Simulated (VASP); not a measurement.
Runs of VASP 6.6.1 on Ba. The structure is that of space group P6/mmm (No. 191), or close to it. The cells are those of the table. This isn't the form of Ba at room conditions, which is bcc.

```tsv
cell	k mesh	gap on the mesh (eV)	pressure (GPa)
a = 4.239, b = 4.239, c = 3.853 Å, angles 90.0, 90.0, 120.0°, 1 atom	12 × 12 × 12	none	0.4
a = 4.282, b = 4.282, c = 3.893 Å, angles 90.0, 90.0, 120.0°, 1 atom	12 × 12 × 8	none	0.1
a = 4.194, b = 4.194, c = 3.813 Å, angles 90.0, 90.0, 120.0°, 1 atom	12 × 12 × 12	none	(a)
a = 4.282, b = 4.282, c = 3.893 Å, angles 90.0, 90.0, 120.0°, 1 atom	12 × 12 × 12	none	0.1
```

Alike in all rows: task single point; level r2SCAN; potentials or basis VASP PAW PBE potentials, release 64 (Ba_sv); no spin polarisation; cutoff (eV) 520; smearing gaussian 0.1 eV.

Problem. Estimate the missing entries.

Solution. (a) 0.7.

Caveats: the PAW data sets were made with another functional, which shifts forces and pressure a little; spin-orbit coupling is left out, which moves the levels of the heavy elements.

A k mesh can miss the band edges, and the runs leave out spin-orbit coupling on Ba.

A gap of «none» marks levels without a gap at the run's occupations.

Run times: 4 timed runs behind this (r2SCAN single point) took 2.7 to 3.6 min of wall time each, on one MPI rank of Intel Xeon 6975P-C (Granite Rapids). Launch command: `mpirun -np 1 vasp_std > vasp.out`. The hosts were shared, so the times are rough.
